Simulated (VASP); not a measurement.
# MoS2 (P6_3/mmc) in VASP: a series of runs, part 2 of 2

VASP 6.6.1.

## Step 3: Single point, PBE, non-collinear spin, zero start, spin-orbit coupling

INCAR reads:

```
  PREC = Accurate
  ENCUT = 520
  EDIFF = 1E-7
  ISMEAR = 0
  SIGMA = 0.02
  LREAL = False
  LASPH = True
  NELM = 150
  ALGO = Normal
  ISIF = 2
  LWAVE = False
  LCHARG = False
  LNONCOLLINEAR = True
  MAGMOM = 0 0 0 0 0 0 0 0 0 0 0 0 0 0 0 0 0 0
  LORBIT = 11
  LSORBIT = True
  GGA_COMPAT = False
  LORBMOM = True
  LMAXMIX = 4
  GGA = PE
  NBANDS = 68
  KPAR = 4
```

KPOINTS reads:

```
Automatic mesh
0
Gamma
  12 12 2
```

POSCAR reads:

```
MoS2
1.0
    3.1850687705      0.0000000029      0.0000000000
   -1.5925343877      2.7583504666      0.0000000000
    0.0000000000      0.0000000000     14.8079969996
Mo S
2 4
Direct
    0.6666666667      0.3333333333      0.2500000000
    0.3333333333      0.6666666667      0.7500000000
    0.6666666667      0.3333333333      0.6444803676
    0.3333333333      0.6666666667      0.3555196324
    0.6666666667      0.3333333333      0.8555196324
    0.3333333333      0.6666666667      0.1444803676
```

Potentials or basis: VASP PAW PBE potentials, release 64 (Mo_sv, S).

Launch:

```
cat potpaw_PBE.64/Mo_sv/POTCAR potpaw_PBE.64/S/POTCAR > POTCAR
mpirun -np 4 vasp_ncl > vasp.out
```

OUTCAR:

```text
PREC = Accurate
   ENCUT = 520
   EDIFF = 1E-7
   ISMEAR = 0
   LREAL = False
   LASPH = True
   NELM = 150
   ISIF = 2
   LNONCOLLINEAR = True
   LORBIT = 11
   LSORBIT = True
   GGA = PE

 ion  position               nearest neighbor table
   1  0.667  0.333  0.250-   4 2.41   6 2.41   4 2.41   6 2.41   4 2.41   6 2.41
   2  0.333  0.667  0.750-   3 2.41   5 2.41   3 2.41   5 2.41   3 2.41   5 2.41
   3  0.667  0.333  0.644-   2 2.41   2 2.41   2 2.41
   4  0.333  0.667  0.356-   1 2.41   1 2.41   1 2.41
   5  0.667  0.333  0.856-   2 2.41   2 2.41   2 2.41
   6  0.333  0.667  0.144-   1 2.41   1 2.41   1 2.41

  LATTYP: Found a hexagonal cell.
 ALAT       =     3.1850687705
 C/A-ratio  =     4.6491922362

  Lattice vectors:

 A1 = (   3.1850687705,   0.0000000029,   0.0000000000)
 A2 = (  -1.5925343877,   2.7583504666,   0.0000000000)
 A3 = (   0.0000000000,   0.0000000000,  14.8079969996)

Analysis of symmetry for initial positions (statically):
=====================================================================
 Subroutine PRICEL returns:
 Original cell was already a primitive cell.

 Routine SETGRP: Setting up the symmetry group for a
 hexagonal supercell.

 Subroutine GETGRP returns: Found 24 space group operations
 (whereof 12 operations were pure point group operations)
 out of a pool of 24 trial point group operations.

The static configuration has the point symmetry D_3d.
 The point group associated with its full space group is D_6h.

Analysis of symmetry for dynamics (positions and initial velocities):
=====================================================================
 Subroutine PRICEL returns:
 Original cell was already a primitive cell.

 Routine SETGRP: Setting up the symmetry group for a
 hexagonal supercell.

 Subroutine GETGRP returns: Found 24 space group operations
 (whereof 12 operations were pure point group operations)
 out of a pool of 24 trial point group operations.

The dynamic configuration has the point symmetry D_3d.
[... 1859 lines left out ...]
 ----------------------------------------
  1         0.000  -0.000  -0.000
  2         0.000  -0.000  -0.000
  3         0.000   0.000   0.000
  4         0.000   0.000   0.000
  5         0.000   0.000   0.000
  6         0.000   0.000   0.000
 ----------------------------------------
            0.000  -0.000  -0.000

 Spin-Orbit-Coupling matrix elements

 Ion:    1  E_soc:     -0.1919927
 l=   1
     0.0000000    -0.0294082    -0.0294419
    -0.0294082     0.0000000    -0.0294082
    -0.0294419    -0.0294082     0.0000000
 l=   2
     0.0000000    -0.0004858     0.0000000    -0.0004858    -0.0021911
    -0.0004858     0.0000000    -0.0015969    -0.0004099    -0.0004858
     0.0000000    -0.0015969     0.0000000    -0.0015969     0.0000000
    -0.0004858    -0.0004099    -0.0015969     0.0000000    -0.0004858
    -0.0021911    -0.0004858     0.0000000    -0.0004858     0.0000000
 l=   3
     0.0000000     0.0000000     0.0000000     0.0000000     0.0000000     0.0000000     0.0000000
     0.0000000     0.0000000     0.0000000     0.0000000     0.0000000     0.0000000     0.0000000
     0.0000000     0.0000000     0.0000000     0.0000000     0.0000000     0.0000000     0.0000000
     0.0000000     0.0000000     0.0000000     0.0000000     0.0000000     0.0000000     0.0000000
[... 89 lines left out ...]
 l=   2
     0.0000000     0.0000000     0.0000000     0.0000000     0.0000000
     0.0000000     0.0000000     0.0000000     0.0000000     0.0000000
     0.0000000     0.0000000     0.0000000     0.0000000     0.0000000
     0.0000000     0.0000000     0.0000000     0.0000000     0.0000000
     0.0000000     0.0000000     0.0000000     0.0000000     0.0000000
 l=   3
     0.0000000     0.0000000     0.0000000     0.0000000     0.0000000     0.0000000     0.0000000
     0.0000000     0.0000000     0.0000000     0.0000000     0.0000000     0.0000000     0.0000000
     0.0000000     0.0000000     0.0000000     0.0000000     0.0000000     0.0000000     0.0000000
     0.0000000     0.0000000     0.0000000     0.0000000     0.0000000     0.0000000     0.0000000
     0.0000000     0.0000000     0.0000000     0.0000000     0.0000000     0.0000000     0.0000000
     0.0000000     0.0000000     0.0000000     0.0000000     0.0000000     0.0000000     0.0000000
     0.0000000     0.0000000     0.0000000     0.0000000     0.0000000     0.0000000     0.0000000

 total charge

# of ion       s       p       d       tot
------------------------------------------
    1        2.288   6.218   3.929  12.434
    2        2.288   6.218   3.929  12.434
    3        1.363   2.337   0.000   3.700
    4        1.363   2.337   0.000   3.700
    5        1.363   2.337   0.000   3.700
    6        1.363   2.337   0.000   3.700
--------------------------------------------------
tot         10.028  21.783   7.857  39.668

 magnetization (x)

# of ion       s       p       d       tot
------------------------------------------
    1       -0.000   0.000   0.000  -0.000
    2        0.000   0.000   0.000   0.000
    3       -0.000  -0.000   0.000  -0.000
    4        0.000  -0.000   0.000  -0.000
    5       -0.000   0.000   0.000   0.000
    6       -0.000   0.000   0.000   0.000
--------------------------------------------------
tot         -0.000   0.000   0.000  -0.000

 magnetization (y)

# of ion       s       p       d       tot
------------------------------------------
    1        0.000   0.000   0.000   0.000
    2        0.000   0.000  -0.000  -0.000
    3       -0.000  -0.000   0.000  -0.000
    4        0.000  -0.000   0.000  -0.000
    5        0.000   0.000   0.000   0.000
    6       -0.000   0.000   0.000   0.000
--------------------------------------------------
tot         -0.000   0.000   0.000  -0.000

 magnetization (z)

# of ion       s       p       d       tot
------------------------------------------
    1        0.000   0.000   0.000   0.000
    2        0.000   0.000   0.000   0.000
    3        0.000   0.000   0.000   0.000
    4        0.000   0.000   0.000   0.000
    5        0.000   0.000   0.000   0.000
    6        0.000   0.000   0.000   0.000
--------------------------------------------------
tot          0.000   0.000   0.000   0.000
```

OSZICAR:

```text
N       E                     dE             d eps       ncg     rms          rms(c)
DAV:   1     0.468028907811E+03    0.46803E+03   -0.28617E+04  5792   0.142E+03
DAV:   2    -0.178397722953E+02   -0.48587E+03   -0.46917E+03  6224   0.368E+02
DAV:   3    -0.461215151077E+02   -0.28282E+02   -0.27669E+02  6272   0.807E+01
DAV:   4    -0.469378792286E+02   -0.81636E+00   -0.80909E+00  6420   0.132E+01
DAV:   5    -0.469582168105E+02   -0.20338E-01   -0.20298E-01  6040   0.211E+00    0.335E+01
DAV:   6    -0.447366973886E+02    0.22215E+01   -0.13190E+01  5408   0.235E+01    0.126E+01
DAV:   7    -0.442831774510E+02    0.45352E+00   -0.55342E+00  5424   0.153E+01    0.810E+00
DAV:   8    -0.439130913869E+02    0.37009E+00   -0.83531E-01  5360   0.636E+00    0.273E+00
DAV:   9    -0.439200280104E+02   -0.69366E-02   -0.11568E-01  5832   0.166E+00    0.123E+00
DAV:  10    -0.439120431402E+02    0.79849E-02   -0.21401E-02  5368   0.104E+00    0.444E-01
DAV:  11    -0.439125149456E+02   -0.47181E-03   -0.29994E-03  6364   0.290E-01    0.230E-01
DAV:  12    -0.439122409402E+02    0.27401E-03   -0.10276E-03  5404   0.199E-01    0.456E-02
DAV:  13    -0.439122482968E+02   -0.73566E-05   -0.83506E-05  5844   0.451E-02    0.321E-02
DAV:  14    -0.439122652867E+02   -0.16990E-04   -0.59124E-05  5340   0.382E-02    0.130E-02
DAV:  15    -0.439122695287E+02   -0.42420E-05   -0.38394E-06  4904   0.104E-02    0.372E-03
DAV:  16    -0.439122702616E+02   -0.73291E-06   -0.12472E-06  4596   0.597E-03    0.186E-03
DAV:  17    -0.439122704624E+02   -0.20075E-06   -0.10736E-07  4200   0.198E-03    0.189E-03
DAV:  18    -0.439122704783E+02   -0.15926E-07   -0.47059E-08  3164   0.159E-03
   1 F= -.43912270E+02 E0= -.43912270E+02  d E =-.158330E-11  mag=     0.0000    -0.0000     0.0000
```

stdout:

```text
POSCAR found type information on POSCAR MoS
 POSCAR found :  2 types and       6 ions
 scaLAPACK will be used
 LDA part: xc-table for (Slater+PW92), standard interpolation
 POSCAR, INCAR and KPOINTS ok, starting setup
 FFT: planning ... GRIDC
 FFT: planning ... GRID_SOFT
 FFT: planning ... GRID
 WAVECAR not read
 entering main loop
```

Run time: 5.9 min. Hardware: 4 MPI ranks of Oxide Virtual Turin-like, shared host; peak memory 0.75 GiB.

Results:

* Free energy: -43.9123 eV
* Pressure: -0.1 GPa
* Largest force: 0.008 eV/Å
* Net moment: 0.00 μB per cell
* Valence electrons inside the program's atomic spheres: Mo 12.43; S 3.70

Forces in eV/Å, atoms in the order of the input:
```
Mo   0.000  0.000  0.000
Mo   0.000  0.000  0.000
S    0.000  0.000  0.008
S    0.000  0.000 -0.008
S    0.000  0.000 -0.008
S    0.000  0.000  0.008
```

Moments on the atoms (μB; x, y, z):
```
Mo  0.00 0.00 0.00
Mo  0.00 0.00 0.00
S   0.00 0.00 0.00
S   0.00 0.00 0.00
S   0.00 0.00 0.00
S   0.00 0.00 0.00
```

Caveat: this functional lacks dispersion, which binds layers or chains, so the pressure and a relaxed spacing across them are unreliable.
